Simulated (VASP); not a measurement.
Ti2NbB3, 6 atoms in the cell. The structure is trigonal, space group P-3m1 (No. 164). The conventional cell has a = 3.225 Å, b = 3.225 Å, c = 7.890 Å, α = 90.00°, β = 90.00°, γ = 120.00°. Ti (site symmetry 3m) has 6 B at 2.27 to 2.28 Å within 3.0 Å. Within 3.0 Å of Nb (site symmetry -3m) lie 6 B at 2.29 Å. B (site symmetry 3m) has 3 Ti at 2.28 Å and 3 Nb at 2.29 Å within 3.0 Å. B (site symmetry -3m) has 6 Ti at 2.27 Å within 3.0 Å. The cell was generated, and may not be a known phase.

```yaml
Program: VASP 6.6.1
Task: relaxation of cell and atoms
Functional: PBE
Potentials_or_basis: VASP PAW PBE potentials, release 64 (Ti_sv, Nb_sv, B)
Cutoff: 600 eV
k_mesh: 12 × 12 × 6
Occupations: gaussian, width 0.1 eV
Spin: no spin polarisation
Dipole_correction: no
Further_INCAR_settings: ALGO = Normal; EDIFF = 1e-06; IBRION = 2; EDIFFG = -0.01; NSW = 100; ISIF = 3
```

Potentials or basis: VASP PAW PBE potentials, release 64 (Ti_sv, Nb_sv, B).

Launch:

```console
$ cat potpaw_PBE.64/Ti_sv/POTCAR potpaw_PBE.64/Nb_sv/POTCAR potpaw_PBE.64/B/POTCAR > POTCAR
$ mpirun -np 1 vasp_std > vasp.out
```

Hardware: 1 thread of Intel(R) Xeon(R) 6975P-C (Granite Rapids), on a shared host.

Task: How long does it take, and how much memory?

Result: It took 5.3 min on 1 thread of Intel(R) Xeon(R) 6975P-C (Granite Rapids), on a shared host, peak memory 0.39 GiB. Counts: scf iterations 32, k points 100, ion steps 3.
